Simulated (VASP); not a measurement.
Wanted: the native input for a VASP 6.6.1 run.

* Task: single point
* Functional: PBE
* Potentials or basis: VASP PAW PBE potentials, release 64 (Al, O, N)
* Cutoff: 520 eV
* k mesh: 1 × 1 × 1, shifted
* Occupations: gaussian, width 0.01 eV
* Spin: collinear spin
* Fixed moment: 2 μB
* Dipole correction: no
* Further INCAR settings: LREAL = Auto; ALGO = Normal; EDIFF = 1e-06; NBANDS = 88; ISYM = -1

The structure of Al15N15O (a cell with a defect) lies in POSCAR:

```
Al15N15O
1.0
    6.2595139128      0.0000000578      0.0000000000
   -3.1297570064      5.4208980350      0.0000000000
    0.0000000000      0.0000000000     10.0348065929
Al O N
15 1 15
Direct
    0.3339123700      0.1683017992      0.2517760653
    0.3369962538      0.1662624986      0.7511146094
    0.1673217816      0.3356418600      1.0004185717
    0.3394946178      0.6696261838      0.2519266011
    0.1714818985      0.8354260642      0.4981343105
    0.3385648802      0.6758112994      0.7479443661
    0.1674906658      0.8345954502      1.0013803471
    0.8319788204      0.1623902144      0.2511249514
    0.6666813708      0.3312279909      0.4981366178
    0.8279957909      0.1650329078      0.7479241854
    0.6678430969      0.3355040977      1.0012595450
    0.8356523230      0.6668119464      0.2488670967
    0.6723335846      0.8280449909      0.5026429269
    0.8362514119      0.6673505938      0.7499191325
    0.6692843441      0.8336600718      0.9985635010
    0.3421019446      0.1605606455      0.4355078901
    0.1686986652      0.3329767867      0.1919601989
    0.3333924846      0.1690216697      0.9410079279
    0.1691380471      0.3353294953      0.7131641186
    0.3604773826      0.7074748495      0.4355281947
    0.1705840247      0.8346176298      0.1902835411
    0.3338025572      0.6706717197      0.9394790527
    0.1701864441      0.8372068129      0.6875606974
    0.7918554301      0.1394290852      0.4347417525
    0.6675407678      0.3320620667      0.1900639470
    0.8320667517      0.1694248910      0.9393481059
    0.6663166284      0.3331140323      0.6874519781
    0.8374463185      0.6648825370      0.4391098872
    0.6712807706      0.8302606451      0.1859020779
    0.8350366416      0.6680176350      0.9388764086
    0.6713684571      0.8323485204      0.6923063384
```

The input as run:

INCAR

```
PREC = Accurate
ENCUT = 520
EDIFF = 1E-6
ISMEAR = 0
SIGMA = 0.01
LREAL = Auto
LASPH = T
NELM = 200
ALGO = Normal
ISIF = 2
LWAVE = F
LCHARG = F
ISPIN = 2
MAGMOM = 0 0 0 0 0 0 0 0 0 0 0 0 0 0 0 0.03 0.03 0.05 0.55 0.33 0.01 0.06 0 0.36 0.01 0.06 0 0.01 0 0 0.01
LORBIT = 11
NUPDOWN = 2.0
GGA = PE
NBANDS = 88
GGA_COMPAT = F
ISYM = -1
```

KPOINTS

```
explicit points
1
Reciprocal
  0.25000000   0.25000000   0.25000000 1
```

Potentials or basis: VASP PAW PBE potentials, release 64 (Al, O, N).

Launch:

```bash
$ cat potpaw_PBE.64/Al/POTCAR potpaw_PBE.64/O/POTCAR potpaw_PBE.64/N/POTCAR > POTCAR
$ mpirun -np 1 vasp_std > vasp.out
```

Results of the run:

- Pressure: 0.4 GPa
- Largest force: 0.021 eV/Å
- Net moment: 2.00 μB per cell
- Site moments: Al -0.00, -0.01, +0.00 (each value once); O +0.03; N +0.02, +0.04, +0.48, +0.30, +0.01, +0.05, +0.00, +0.32 (each value once) μB
- Valence electrons inside the program's atomic spheres: Al 0.79, 0.82, 0.81, 0.80, 0.84 (each value once); O 5.11; N 3.82, 3.83, 3.73, 3.78, 3.84, 3.85, 3.86 (each value once)

Caveat: the total moment is fixed, so each spin has its own Fermi level and the state may be an excited one.

It took 2.6 min on 1 thread of AMD EPYC 9R45 96-Core Processor (Zen 5), with other jobs on the host, peak memory 0.55 GiB.
